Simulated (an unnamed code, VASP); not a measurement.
**MnAlC4N4 in VASP and in the unnamed code**

```
Mn Al C N
1.0
     5.76881    0.00000    0.00000
     0.00000    5.76881    0.00000
     0.00000    0.00000    5.76881
Mn Al C N
1 1 4 4
Direct
  0.00000 0.00000 0.00000
  0.50000 0.50000 0.50000
  0.19744 0.19744 0.19744
  0.19744 0.80256 0.80256
  0.80256 0.19744 0.80256
  0.80256 0.80256 0.19744
  0.31558 0.31558 0.31558
  0.31558 0.68442 0.68442
  0.68442 0.31558 0.68442
  0.68442 0.68442 0.31558
```

Alike in both runs: functional PBE; k mesh 4 × 4 × 4; occupations gaussian, width 0.1 eV; collinear spin.

The unnamed code relaxed the structure, and its values are those at the end. VASP's run is a single point on that final structure, the one shown.

```csv
,VASP,unnamed code
version,VASP 6.6.1,unnamed code
potentials or method,"VASP PAW PBE potentials, release 64 (Mn_pv, Al, C, N)","scalar-relativistic, plane waves, PAW"
plane-wave cutoff (eV),520,420
valence electrons in the cell,52,54
```

|  | VASP | unnamed code | unnamed code less VASP |
| --- | --- | --- | --- |
| gap on the k mesh at the Fermi level (eV) | none | none | - |
| pressure (GPa) | 0.3 | -0.1 | -0.33 |
| rms of the force components (eV/Å) | 0.154 | 0.017 | -0.1364 |
| net moment per atom (μB) | 0.40 | 0.40 | 0.000 |
| size of the moment on the site where the two differ most (μB) | 3.08 | 2.63 | -0.454 |

Site moments also hang on the region over which each program counts them. A gap of «none» marks a metal or a gap that the smearing closes. VASP's potentials hold 52 valence electrons a cell and the unnamed code's 54, so a difference there can come from the potentials and not from the codes.

Noted on VASP's run: the standard files for N, O and F lose accuracy on very short bonds.

Cost of the runs:

- unnamed code: 79 s of wall time on 1 thread of an Intel Xeon Platinum 8259CL (Skylake/Cascade Lake), started by `dft run input.yaml --threads 1 --pin off --max-ram 2560MiB --backend cpu --events-out ev --progress --plain --runs-dir out`.

Each time is that of a single run on a host shared with other jobs, which can slow it. The unnamed code's time covers its whole relaxation, of 5 steps. The unnamed code was a development build. These times show the scale of the cost.
